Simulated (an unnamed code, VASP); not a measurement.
## Co in VASP and in the unnamed code

```
Co
1.0
     2.37091    0.00000    0.00000
     0.00000    2.37091    0.00000
     0.00000    0.00000    2.37091
Co
1
Direct
  0.00000 0.00000 0.00000
```

Alike in both runs: task single point; functional PBE; k mesh 22 × 22 × 22; occupations fermi-dirac, width 0.05 eV; collinear spin.

|  | VASP | unnamed code |
| --- | --- | --- |
| version | VASP 6.6.1 | unnamed code |
| potentials or method | VASP PAW PBE potentials, release 64 (Co) | plane waves (420 eV) with PAW, scalar-relativistic |
| plane-wave cutoff (eV) | 520 | 420 |
| valence electrons in the cell | 9 | 17 |

```tsv
	VASP	unnamed code	unnamed code less VASP
pressure (GPa)	-5.9	-5.3	+0.59
net moment per atom (μB)	1.89	1.91	+0.016
size of the moment on the site where the two differ most (μB)	1.90	1.93	+0.028
```

Site moments also hang on the region over which each program counts them. With one functional, cell and mesh, what is left measures potentials, basis and numerics. VASP's potentials hold 9 valence electrons a cell and the unnamed code's 17, so a difference there can come from the potentials and not from the codes.
